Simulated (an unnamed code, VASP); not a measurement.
LaHg2: VASP beside the unnamed code

```xyz
3
Lattice="5.0573 0.0000 0.0000 -2.5286 4.3797 0.0000 0.0000 0.0000 3.7216" Properties=species:S:1:pos:R:3 pbc="T T T"
La    0.0000    0.0000    0.0000
Hg    0.0000    2.9198    1.6747
Hg    2.5286    1.4599    2.0469
```

Change from the starting cell: volume scaled by 1.06, crystal datasets.

Alike in both runs: task electric field gradients; functional PBEsol; k mesh 10 × 10 × 11; occupations fermi-dirac, width 0.03 eV; no spin polarisation.

|  | VASP | unnamed code |
| --- | --- | --- |
| version | VASP 6.6.1 | unnamed code |
| potentials or method | VASP PAW PBE potentials, release 64 (La, Hg), cutoff 520 eV | all-electron PAW with datasets made for the crystal, scalar-relativistic |

The unnamed code gave:

```
pressure (GPa)                                                : -3.9
traceless stress, the component that is largest in VASP (GPa) : 0.12
rms of the force components (eV/Å)                            : 0.119
size of Vzz on the site where it differs most (V/Å²)          : 224.5
```

Task: Which values does VASP return?

Result: Pressure (GPa): -3.8; traceless stress, the component that is largest in VASP (GPa): 0.03; rms of the force components (eV/Å): 0.115; size of Vzz on the site where it differs most (V/Å²): 250.2.

VASP's potentials were made for PBE, not for PBEsol. Atom by atom the forces differ by 0.004 eV/Å (rms over components). The unnamed code ran all-electron here, and VASP with PAW potentials.

Neither program's run includes spin-orbit coupling.

Time and hardware:

- unnamed code: 51 s of wall time on 1 thread of an Intel Xeon Platinum 8259CL (Skylake/Cascade Lake), started by `dft run input.yaml --threads 1 --pin off --max-ram 4096MiB --backend cpu --events-out ev --progress --plain --runs-dir out`.

Each time is that of a single run on a host shared with other jobs, which can slow it. A time includes anything else that the run computed. The unnamed code was a development build.
